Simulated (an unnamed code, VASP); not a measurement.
# BO: VASP beside the unnamed code

INCAR

```
  ALGO = Normal
  EDIFF = 1E-6
  EDIFFG = -0.04
  ENCUT = 600
  GGA = PE
  IBRION = 2
  ISIF = 3
  ISMEAR = 0
  LASPH = True
  LCHARG = False
  LREAL = False
  LWAVE = False
  NELM = 60
  NSW = 90
  PREC = Accurate
  SIGMA = 0.1
```

The input KPOINTS:

```
k-points
0
Gamma
  6 6 6
```

Contents of POSCAR:

```
BO
1.0
    1.3290808100      0.7673451600      2.2462279400
   -1.3290808100      0.7673451600      2.2462279400
    0.0000000000     -1.5346903200      2.2462279400
B O
1 1
Direct
    0.2421703400      0.2421703400      0.2421703400
    0.0000000000      0.0000000000      0.0000000000
```

Input for the unnamed code:

```yaml
crystal:
  lattice:
    - [1.32908081, 0.76734516, 2.24622794]
    - [-1.32908081, 0.76734516, 2.24622794]
    - [0.0, -1.53469032, 2.24622794]
  atoms:
    - { symbol: B, position: [0.24217034, 0.24217034, 0.24217034] }
    - { symbol: O, position: [0.0, 0.0, 0.0] }
basis:
  ecutwfc: 420
kpoints:
  mp_grid: { grid: [6, 6, 6] }
hamiltonian:
  xc: pbe
scf:
  occupations: { method: gaussian, width: 0.1 }
  lower_state_search: "off"
output:
  forces: true
  stress: true
  eigenvalues: true
relax:
  adjacent_minimum: "off"
  f_tol: 0.04
  max_steps: 70
  cell: { stress_tol: 0.4 }
```

Alike in both runs: task relaxation of cell and atoms; functional PBE; k mesh 6 × 6 × 6; occupations gaussian, width 0.1 eV; no spin polarisation.

```csv
,VASP,unnamed code
version,VASP 6.6.1,unnamed code
potentials or method,"VASP PAW PBE potentials, release 64 (B, O), cutoff 600 eV","scalar-relativistic, plane waves, PAW"
valence electrons in the cell,9,9
```

```csv
,VASP,unnamed code,unnamed code less VASP
"gap on the k mesh at the Fermi level, each at its own relaxed structure (eV)",none,none,-
relaxed volume (Å³/atom),8.01,11.43,+3.422
relaxed length of the cell vector where the two differ most in proportion (Å),3.449,4.826,+1.3773
```

A gap of «none» marks a metal or a gap that the smearing closes. One of these differences is far larger than is usual between the two programs; its cause wasn't traced.

The k mesh is coarse, so the values compare programs but aren't converged. Noted on VASP's run: the volume moved by over 15 %.

Cost of the runs:

|  | VASP | unnamed code |
| --- | --- | --- |
| wall time | not given | 30 s |
| run on | 1 core | 1 thread |
| processor | AMD EPYC 9R45 (Zen 5) | Arm Neoverse V2 |
| launch command | `mpirun -np 1 vasp_std > vasp.out` | `dft run input.yaml --threads 1 --pin off --max-ram 2048MiB --backend cpu --events-out ev --progress --plain --runs-dir out` |

Each time is that of a single run on a host shared with other jobs, which can slow it. The unnamed code's time covers its whole relaxation, of 38 steps. The unnamed code was a development build. These times show the scale of the cost.
